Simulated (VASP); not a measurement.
# H4CO (P2_12_12_1) in VASP: single point with PBE+D3(BJ)

Aim: the single point of H4CO with PBE+D3(BJ).

Everything below comes from runs of VASP 6.6.1. Logs are shortened: lines on timing, memory, paths and dates and some standing lists are left out, and cuts for length are marked.

## (1) The cell of the first run

Symmetry: P2_12_12_1, No. 19, orthorhombic system. The conventional cell has a = 4.538 Å, b = 4.967 Å, c = 8.913 Å, α = 90.00°, β = 90.00°, γ = 90.00°. Within 1.4 Å of H (site symmetry 1) lie 1 O at 1.00 Å. Within 1.5 Å of H (site symmetry 1) lie 1 C at 1.10 Å. H (site symmetry 1) has 1 C at 1.10 Å within 1.5 Å. H (site symmetry 1) has 1 C at 1.10 Å within 1.5 Å. C (site symmetry 1) has 3 H at 1.10 Å and 1 O at 1.43 Å within 1.5 Å. Within 1.5 Å of O (site symmetry 1) lie 1 H at 1.00 Å and 1 C at 1.43 Å.

## (2) Single point, PBE+D3(BJ)

The input, INCAR:

```
SYSTEM = H4CO
ALGO = Normal
EDIFF = 1E-6
ENCUT = 1340
GGA = PE
GGA_COMPAT = .FALSE.
ISIF = 2
ISMEAR = 0
IVDW = 12
LASPH = .TRUE.
LCHARG = .TRUE.
LELF = .TRUE.
LREAL = Auto
LVHAR = .TRUE.
LWAVE = .FALSE.
NBANDS = 46
NELM = 120
PREC = Accurate
SIGMA = 0.1
```

The input, KPOINTS:

```
k-points
0
G
  4 4 2
  0 0 0
```

The input, POSCAR:

```
H4CO
1.0
    4.5382357258      0.0000000000      0.0000000000
    0.0000000000      4.9672891934      0.0000000000
    0.0000000000      0.0000000000      8.9132265615
H C O
16 4 4
Direct
    0.5799544241      0.2384374015      0.4807906963
    0.9200455759      0.7615625985      0.9807906963
    0.4200455759      0.7384374015      0.0192093037
    0.0799544241      0.2615625985      0.5192093037
    0.9455135874      0.9147064283      0.2875001504
    0.5544864126      0.0852935717      0.7875001504
    0.0544864126      0.4147064283      0.2124998496
    0.4455135874      0.5852935717      0.7124998496
    0.7408402286      0.7831127476      0.4421963062
    0.7591597714      0.2168872524      0.9421963062
    0.2591597714      0.2831127476      0.0578036938
    0.2408402286      0.7168872524      0.5578036938
    0.5534653582      0.9267335738      0.2845238953
    0.9465346418      0.0732664262      0.7845238953
    0.4465346418      0.4267335738      0.2154761047
    0.0534653582      0.5732664262      0.7154761047
    0.7488510282      0.9436998348      0.3572102429
    0.7511489718      0.0563001652      0.8572102429
    0.2511489718      0.4436998348      0.1427897571
    0.2488510282      0.5563001652      0.6427897571
    0.7669034540      0.2051618891      0.4242360961
    0.7330965460      0.7948381109      0.9242360961
    0.2330965460      0.7051618891      0.0757639039
    0.2669034540      0.2948381109      0.5757639039
```

Potentials or basis: VASP PAW PBE potentials, release 64 (H_h, C_h, O_h).

On the command line:

```bash
> cat potpaw_PBE.64/H_h/POTCAR potpaw_PBE.64/C_h/POTCAR potpaw_PBE.64/O_h/POTCAR > POTCAR
> mpirun -np 1 vasp_std > vasp.out
```

OUTCAR:

```text
SYSTEM = H4CO
   EDIFF = 1E-6
   ENCUT = 1340
   GGA = PE
   ISIF = 2
   ISMEAR = 0
   IVDW = 12
   LASPH = .TRUE.
   LREAL = Auto
   NELM = 120
   PREC = Accurate
 IVDW          = 12

 ion  position               nearest neighbor table
   1  0.580  0.238  0.481-  21 1.00
   2  0.920  0.762  0.981-  22 1.00
   3  0.420  0.738  0.019-  23 1.00
   4  0.080  0.262  0.519-  24 1.00
   5  0.946  0.915  0.288-  17 1.10
   6  0.554  0.085  0.788-  18 1.10
[... 8 lines left out ...]
  15  0.447  0.427  0.215-  19 1.10
  16  0.053  0.573  0.715-  20 1.10
  17  0.749  0.944  0.357-   5 1.10   9 1.10  13 1.10  21 1.43
  18  0.751  0.056  0.857-   6 1.10  10 1.10  14 1.10  22 1.43
  19  0.251  0.444  0.143-   7 1.10  11 1.10  15 1.10  23 1.43
  20  0.249  0.556  0.643-   8 1.10  12 1.10  16 1.10  24 1.43
  21  0.767  0.205  0.424-   1 1.00  17 1.43
  22  0.733  0.795  0.924-   2 1.00  18 1.43
  23  0.233  0.705  0.076-   3 1.00  19 1.43
  24  0.267  0.295  0.576-   4 1.00  20 1.43

  LATTYP: Found a simple orthorhombic cell.
 ALAT       =     4.5382357258
 B/A-ratio  =     1.0945419087
 C/A-ratio  =     1.9640289972

  Lattice vectors:

 A1 = (   4.5382357258,   0.0000000000,   0.0000000000)
 A2 = (   0.0000000000,   4.9672891934,   0.0000000000)
 A3 = (   0.0000000000,   0.0000000000,   8.9132265615)

Analysis of symmetry for initial positions (statically):
=====================================================================
 Subroutine PRICEL returns:
 Original cell was already a primitive cell.

 Routine SETGRP: Setting up the symmetry group for a
 simple orthorhombic supercell.

 Subroutine GETGRP returns: Found  4 space group operations
 (whereof  1 operations were pure point group operations)
 out of a pool of  8 trial point group operations.

The static configuration has the point symmetry C_1 .
 The point group associated with its full space group is D_2 .

Analysis of symmetry for dynamics (positions and initial velocities):
=====================================================================
 Subroutine PRICEL returns:
 Original cell was already a primitive cell.

 Routine SETGRP: Setting up the symmetry group for a
 simple orthorhombic supercell.

 Subroutine GETGRP returns: Found  4 space group operations
 (whereof  1 operations were pure point group operations)
 out of a pool of  8 trial point group operations.

The dynamic configuration has the point symmetry C_1 .
 The point group associated with its full space group is D_2 .

 Subroutine INISYM returns: Found  4 space group operations
 (whereof  1 operations are pure point group operations),
 and found     1 'primitive' translations

----------------------------------------------------------------------------------------

                                     Primitive cell

  volume of cell :     200.9285

  direct lattice vectors                    reciprocal lattice vectors
     4.538235726  0.000000000  0.000000000     0.220349947  0.000000000  0.000000000
     0.000000000  4.967289193  0.000000000     0.000000000  0.201317049  0.000000000
     0.000000000  0.000000000  8.913226562     0.000000000  0.000000000  0.112192817

  length of vectors
     4.538235726  4.967289193  8.913226562     0.220349947  0.201317049  0.112192817

  position of ions in fractional coordinates (direct lattice)
     0.579954424  0.238437402  0.480790696
     0.920045576  0.761562598  0.980790696
     0.420045576  0.738437402  0.019209304
     0.079954424  0.261562598  0.519209304
     0.945513587  0.914706428  0.287500150
     0.554486413  0.085293572  0.787500150
[... 16 lines left out ...]
     0.233096546  0.705161889  0.075763904
     0.266903454  0.294838111  0.575763904

  ion indices of the primitive-cell ions
   primitive index   ion index
                 1           1
                 2           2
                 3           3
                 4           4
                 5           5
                 6           6
[... 16 lines left out ...]
                23          23
                24          24

----------------------------------------------------------------------------------------

 KPOINTS: k-points

Automatic generation of k-mesh.
 Grid dimensions read from file:
 generate k-points for:    4    4    2

 Generating k-lattice:

  Cartesian coordinates                     Fractional coordinates (reciprocal lattice)
     0.055087487  0.000000000  0.000000000     0.250000000  0.000000000  0.000000000
     0.000000000  0.050329262  0.000000000     0.000000000  0.250000000  0.000000000
     0.000000000  0.000000000  0.056096409     0.000000000  0.000000000  0.500000000

  Length of vectors
     0.055087487  0.050329262  0.056096409

  Shift w.r.t. Gamma in fractional coordinates (k-lattice)
     0.000000000  0.000000000  0.000000000

 Subroutine IBZKPT returns following result:
 ===========================================

 Found     18 irreducible k-points:

 Following reciprocal coordinates:
            Coordinates               Weight
  0.000000  0.000000  0.000000      1.000000
  0.250000  0.000000  0.000000      2.000000
  0.500000  0.000000  0.000000      1.000000
  0.000000  0.250000  0.000000      2.000000
  0.250000  0.250000  0.000000      4.000000
  0.500000  0.250000  0.000000      2.000000
[... 10 lines left out ...]
  0.250000  0.500000  0.500000      2.000000
  0.500000  0.500000  0.500000      1.000000
   k-points           NKPTS =     18   k-points in BZ     NKDIM =     18   number of bands    NBANDS=     46
   number of dos      NEDOS =    301   number of ions     NIONS =     24
   total plane-waves  NPLWV = 349920
   dimension x,y,z NGX =    54 NGY =   60 NGZ =  108
   dimension x,y,z NGXF=   108 NGYF=  120 NGZF=  216
   ions per type =              16   4   4
   NGX,Y,Z   is equivalent  to a cutoff of  19.78, 20.08, 20.14 a.u.
   NGXF,Y,Z  is equivalent  to a cutoff of  39.56, 40.16, 40.29 a.u.
 SYSTEM =  H4CO
   PREC   = accura    normal or accurate (medium, high low for compatibility)
   ISTART =      0    job   : 0-new  1-cont  2-samecut
   ICHARG =      2    charge: 1-file 2-atom 10-const
   ISPIN  =      1    spin polarized calculation?
   LNONCOLLINEAR =      F non collinear calculations
   LSORBIT =      F    spin-orbit coupling
   LASPH  =      T    aspherical Exc in radial PAW
   ENCUT  = 1340.0 eV  98.49 Ry    9.92 a.u.  13.55 14.83 26.60*2*pi/ulx,y,z
   NELM   =    120;   NELMIN=  2; NELMDL= -5     # of ELM steps
   EDIFF  = 0.1E-05   stopping-criterion for ELM
   LREAL  =      T    real-space projection
   EDIFFG = 0.1E-04   stopping-criterion for IOM
   NSW    =      0    number of steps for IOM
   IBRION =     -1    ionic relax: 0-MD 1-quasi-New 2-CG
   NFREE  =      0    steps in history (QN), initial steepest desc. (CG)
   ISIF   =      2    stress and relaxation
   ISYM   =      2    0-nonsym 1-usesym 2-fastsym
   POTIM  = 0.5000    time-step for ionic-motion
   TEBEG  =    0.0;   TEEND  =   0.0 temperature during run
   PSTRESS=    0.0 pullay stress
   NELECT =      56.0000    total number of electrons
   NUPDOWN=      -1.0000    fix difference up-down
   EMIN   =  10.00;   EMAX   =-10.00  energy-range for DOS
   EFERMI =   0.00;   METHOD = LEGACY
   ISMEAR =     0;   SIGMA  =   0.10  broadening in eV -4-tet -1-fermi 0-gaus
   EFERMI_NEDOS =   21; number of points for ismear=-14 and -15
   IALGO  =     38    algorithm
   IMIX   =      4    mixing-type and parameters
     AMIX     =   0.40;   BMIX     =  1.00
     AMIX_MAG =   1.60;   BMIX_MAG =  1.00
  volume/ion in A,a.u.               =       8.37        56.50
  Fermi-wavevector in a.u.,A,eV,Ry     =   1.069359  2.020796 15.558664  1.143530
  Thomas-Fermi vector in A             =   2.205036
   LORBIT       =      0    0 simple, 1 ext, 2 COOP (PROOUT), +10 PAW based schemes
   GGA     = PE    functional components
   LHFCALC =     F    Hartree Fock is set to
   AEXX    =    0.0000 exact exchange contribution
   IVDW    =    12    specifies the selected vdW correction
   LEPSILON=     F    determine dielectric tensor
   LRPA    =     F    only Hartree local field effects (RPA)
 non-spin polarized calculation
 Gauss-broadening in eV      SIGMA  =   0.10
  energy-cutoff  :     1340.00
  volume of cell :      200.93
 maximum number of plane-waves:     22436
   NGX = 27   NGY = 29   NGZ = 53

 number of electron      55.9999999 magnetization

 Free energy of the ion-electron system (eV)
  ---------------------------------------------------
  ext. energy  EPLUGINS =         0.00000000
  ---------------------------------------------------
  free energy    TOTEN  =      -122.64578036 eV

  energy without entropy =     -122.64578036  energy(sigma->0) =     -122.64578036

 E-fermi :  -1.4095     XC(G=0):  -7.5946

 val. band max:       -1.9222982707   @ k =   0.2500   0.2500   0.0000
 cond. band min:       3.6936478221   @ k =   0.0000   0.5000   0.0000
 fundamental gap:      5.6159460929
 Fermi energy:        -1.4094810448

 k-point     1 :       0.0000    0.0000    0.0000
  band No.  band energies     occupation
      1     -21.5148      2.00000
      2     -21.4735      2.00000
      3     -20.7411      2.00000
      4     -20.7062      2.00000
      5     -12.6660      2.00000
      6     -12.5040      2.00000
[... 32 lines left out ...]
     39       8.2612      0.00000
     40       8.7478      0.00000

 k-point     2 :       0.2500    0.0000    0.0000
  band No.  band energies     occupation
      1     -21.4029      2.00000
      2     -21.3698      2.00000
      3     -20.8516      2.00000
      4     -20.8314      2.00000
      5     -12.5776      2.00000
      6     -12.4808      2.00000
[... 677 lines left out ...]
     39       8.4372      0.00000
     40       8.4372      0.00000

 k-point    18 :       0.5000    0.5000    0.5000
  band No.  band energies     occupation
      1     -21.1106      2.00000
      2     -21.1106      2.00000
      3     -21.1106      2.00000
      4     -21.1106      2.00000
      5     -12.5142      2.00000
      6     -12.5142      2.00000
[... 32 lines left out ...]
     39       8.2874      0.00000
     40       8.2874      0.00000
 [bands above 40 left out]

------------------------ aborting loop because EDIFF is reached ----------------------------------------

 Edisp (eV)   -1.08631

 E8    (eV) :    -0.2337

  FORCE on cell =-STRESS in cart. coord.  units (eV):
  Direction    XX          YY          ZZ          XY          YZ          ZX
  --------------------------------------------------------------------------------------
  -------------------------------------------------------------------------------------
  Total      -0.44192     0.02105    -0.11277     0.00000     0.00000     0.00000
  in kB      -3.52384     0.16788    -0.89920     0.00000     0.00000     0.00000
  external pressure =       -1.42 kB  Pullay stress =        0.00 kB

 VOLUME and BASIS-vectors are now :
 -----------------------------------------------------------------------------
  energy-cutoff  :     1340.00
  volume of cell :      200.93
      direct lattice vectors                 reciprocal lattice vectors
     4.538235726  0.000000000  0.000000000     0.220349947  0.000000000  0.000000000
     0.000000000  4.967289193  0.000000000     0.000000000  0.201317049  0.000000000
     0.000000000  0.000000000  8.913226562     0.000000000  0.000000000  0.112192817

 POSITION                                       TOTAL-FORCE (eV/Angst)
 -----------------------------------------------------------------------------------
      2.63197      1.18439      4.28540        -0.052219      0.012321      0.028298
      4.17538      3.78290      8.74201         0.052219     -0.012321      0.028298
      1.90627      3.66803      0.17122         0.052219      0.012321     -0.028298
      0.36285      1.29926      4.62783        -0.052219     -0.012321     -0.028298
      4.29096      4.54361      2.56255        -0.008459      0.000868      0.003320
      2.51639      0.42368      7.01917         0.008459     -0.000868      0.003320
[... 16 lines left out ...]
      1.05785      3.50274      0.67530        -0.063139      0.030693      0.007883
      1.21127      1.46455      5.13191         0.063139     -0.030693      0.007883
 -----------------------------------------------------------------------------------
    total drift:                                0.000000     -0.000000      0.000000

  FREE ENERGIE OF THE ION-ELECTRON SYSTEM (eV)
  ---------------------------------------------------
  free  energy   TOTEN  =      -123.7320887232 eV

  energy  without entropy=     -123.7320887232  energy(sigma->0) =     -123.73208872
```

It took 9 min on 1 thread of Intel Xeon 6975P-C (Granite Rapids), shared host; peak memory 0.93 GiB.

Results:

```
Free energy                : -123.7321 eV
Pressure                   : -0.1 GPa
Largest force              : 0.071 eV/Å
Band gap on the k mesh     : 5.62 eV (least direct gap 5.67 eV)
Dispersion energy per atom : -0.045 eV
```

Forces on the atoms (eV/Å):
```
H   -0.052  0.012  0.028
H    0.052 -0.012  0.028
H    0.052  0.012 -0.028
H   -0.052 -0.012 -0.028
H   -0.008  0.001  0.003
H    0.008 -0.001  0.003
H    0.008  0.001 -0.003
H   -0.008 -0.001 -0.003
H    0.003  0.009 -0.005
H   -0.003 -0.009 -0.005
H   -0.003  0.009  0.005
H    0.003 -0.009  0.005
H    0.017  0.006  0.016
H   -0.017 -0.006  0.016
H   -0.017  0.006 -0.016
H    0.017 -0.006 -0.016
C   -0.004 -0.035 -0.030
C    0.004  0.035 -0.030
C    0.004 -0.035  0.030
C   -0.004  0.035  0.030
O    0.063  0.031 -0.008
O   -0.063 -0.031 -0.008
O   -0.063  0.031  0.008
O    0.063 -0.031  0.008
```
